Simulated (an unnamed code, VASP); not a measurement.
**One calculation of HgTe, two programs**

The input INCAR:

```
PREC     = Accurate       # precision mode
ENCUT    = 520            # plane-wave cutoff, eV
EDIFF    = 1E-6           # SCF threshold, eV
ISMEAR   = 0              # smearing method
SIGMA    = 0.02           # smearing width, eV
LREAL    = False          # projectors in reciprocal space
LASPH    = True           # aspherical terms in the spheres
NELM     = 80             # most SCF steps
ALGO     = Normal         # electronic algorithm
ISIF     = 2              # what is computed and relaxed
LWAVE    = False          # write WAVECAR
LCHARG   = False          # write CHGCAR
GGA      = PS             # functional
NBANDS   = 36             # bands
```

Contents of KPOINTS:

```
regular mesh
0
Gamma
  1 1 1
```

The input POSCAR:

```
HgTe
1.0
    4.6424429264      0.0059962511     -0.0007900577
   -2.3160285574      3.9718876761     -0.0128835687
   -0.0017688822     -0.0343290411     10.3483959056
Hg Te
3 3
Direct
    0.2920638526      0.2804832855     -0.0052256170
   -0.0067127915      0.6882725867      0.6532619996
    0.7269363640     -0.0221242107      0.3383654017
    0.4869528383      0.4755015998      0.4779970441
   -0.0017552248      0.5183156589      0.1756623985
    0.4991542618     -0.0173562254      0.8372897504
```

Input for the unnamed code:

```yaml
crystal:
  lattice:
    - [4.6424429264, 0.0059962511, -0.0007900577]
    - [-2.3160285574, 3.9718876761, -0.0128835687]
    - [-0.0017688822, -0.0343290411, 10.3483959056]
  atoms:
    - { symbol: Hg, position: [0.2920638526, 0.2804832855, -0.005225617] }
    - { symbol: Hg, position: [-0.0067127915, 0.6882725867, 0.6532619996] }
    - { symbol: Hg, position: [0.726936364, -0.0221242107, 0.3383654017] }
    - { symbol: Te, position: [0.4869528383, 0.4755015998, 0.4779970441] }
    - { symbol: Te, position: [-0.0017552248, 0.5183156589, 0.1756623985] }
    - { symbol: Te, position: [0.4991542618, -0.0173562254, 0.8372897504] }
basis:
  ecutwfc: 420
kpoints:
  mp_grid: { grid: [1, 1, 1] }
hamiltonian:
  xc: pbesol
scf:
  occupations: { method: gaussian, width: 0.02 }
output:
  forces: true
  stress: true
  eigenvalues: true
```

Change from the starting cell: kmesh displaced: [1, 1, 1] Gamma-centred.

Alike in both runs: task single point; functional PBEsol; k mesh 1 × 1 × 1; occupations gaussian, width 0.02 eV; no spin polarisation.

```csv
,VASP,unnamed code
version,VASP 6.6.1,unnamed code
potentials or method,"VASP PAW PBE potentials, release 64 (Hg, Te), cutoff 520 eV","scalar-relativistic, plane waves, PAW"
valence electrons in the cell,54,108
```

The unnamed code gave:

| Item | Value |
| --- | --- |
| gap on the k mesh at the Fermi level (eV) | 0.73 |
| least direct gap on the mesh (eV) | 0.73 |
| pressure (GPa) | 18.3 |
| traceless stress, the component that is largest in VASP (GPa) | -5.08 |
| rms of the force components (eV/Å) | 0.984 |

Q: What did VASP give for the same quantities?

A: gap on the k mesh at the Fermi level (eV): 0.71; least direct gap on the mesh (eV): 0.71; pressure (GPa): 18.9; traceless stress, the component that is largest in VASP (GPa): -5.19; rms of the force components (eV/Å): 1.006.

VASP's potentials were made for PBE, not for PBEsol. Atom by atom the forces differ by 0.037 eV/Å (rms over components). The functional is the same, so the differences come from potentials, cutoffs and numerics. VASP's potentials hold 54 valence electrons a cell and the unnamed code's 108, so a difference there can come from the potentials and not from the codes.

The k mesh is coarse, so the values compare programs but aren't converged. Neither program's run includes spin-orbit coupling.

How long it took:

- unnamed code: 2 s of wall time on 1 thread of an Arm Neoverse V1, started by `dft run input.yaml --threads 1 --pin off --max-ram 2560MiB --backend cpu --events-out ev --progress --plain --runs-dir out`.

Each run was timed once on a shared host, so it is rough. A time includes anything else that the run computed. The unnamed code was a development build.
